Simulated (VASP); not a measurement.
A run of VASP 6.6.1:

Contents of INCAR:

```
  PREC = Accurate
  ENCUT = 520
  EDIFF = 1E-7
  ISMEAR = 0
  SIGMA = 0.02
  LREAL = False
  LASPH = True
  NELM = 100
  ALGO = Normal
  ISIF = 2
  LWAVE = False
  LCHARG = True
  GGA = PS
  LELF = True
  LVHAR = True
  NBANDS = 49
```

KPOINTS

```
regular mesh
0
Gamma
  12 12 1
```

File POSCAR:

```
WS2
1.0
    3.0987508911      0.0000000000      0.0000000000
   -1.5493754456      2.6835969917      0.0000000000
    0.0000000000      0.0000000000     28.6059594457
W S
3 6
Direct
    0.6666666667      0.3333333333      0.6597120996
    0.3333333333      0.6666666667      0.8836408736
    0.3333333333      0.6666666667      0.4358250161
    0.6666666667      0.3333333333      0.9388976520
    0.6666666667      0.3333333333      0.4911237062
    0.3333333333      0.6666666667      0.7150064727
    0.6666666667      0.3333333333      0.8283423722
    0.6666666667      0.3333333333      0.3805680658
    0.3333333333      0.6666666667      0.6044177318
```

Potentials or basis: VASP PAW PBE potentials, release 64 (W_sv, S).

Launch:

```sh
$ cat potpaw_PBE.64/W_sv/POTCAR potpaw_PBE.64/S/POTCAR > POTCAR
$ mpirun -np 1 vasp_std > vasp.out
```

Hardware: 1 thread of Intel(R) Xeon(R) Platinum 8488C (Sapphire Rapids), on a shared host.

Question: Estimate the wall time of this run.

Answer: It took 5.8 min on 1 thread of Intel(R) Xeon(R) Platinum 8488C (Sapphire Rapids), with other jobs on the host, peak memory 0.43 GiB. Counts: scf iterations 27, k points 19.
